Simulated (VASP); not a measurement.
Here is a VASP 6.6.1 calculation.

INCAR

```
PREC = Accurate
ENCUT = 520
EDIFF = 1E-6
ISMEAR = -1
SIGMA = 0.02
LREAL = False
LASPH = True
NELM = 100
ALGO = Normal
ISIF = 2
LWAVE = False
LCHARG = False
GGA = PS
NBANDS = 27
```

The input KPOINTS:

```
regular mesh
0
Gamma
  4 4 4
```

The input POSCAR:

```
LuAlAs2
1.0
    1.9381967298      1.1190184037      6.3072704761
   -1.9381967298      1.1190184037      6.3072704761
    0.0000000000     -2.2380368074      6.3072704761
Al Lu As
1 1 2
Direct
    0.9756371165      0.0134824645      0.0018109687
    0.4965877858      0.4983683068      0.5051463742
    0.2654096391      0.2530832330      0.2509315594
    0.7513328319      0.7458720859      0.7363975658
```

Potentials or basis: VASP PAW PBE potentials, release 64 (Al, Lu, As).

Launch:

```sh
$ cat potpaw_PBE.64/Al/POTCAR potpaw_PBE.64/Lu/POTCAR potpaw_PBE.64/As/POTCAR > POTCAR
$ mpirun -np 1 vasp_std > vasp.out
```

(1) What does it give for the band gap on the k mesh?

(2) What does it give for the largest force?

Answers

(1) zero (band 19 reaches 5.46 eV, above the bottom of band 20 at 4.66 eV).

(2) 0.522 eV/Å.

Caveat: the k points lie up to 0.48 Å⁻¹ apart; the PAW data sets were made with another functional, which shifts forces and pressure a little; spin-orbit coupling is left out, which moves the levels of the heavy elements.

Run time: the PBEsol single point behind this (4 atoms in its input) took 95 s of wall time on one MPI rank of Intel Xeon 6975P-C (Granite Rapids). The host was shared with other jobs.
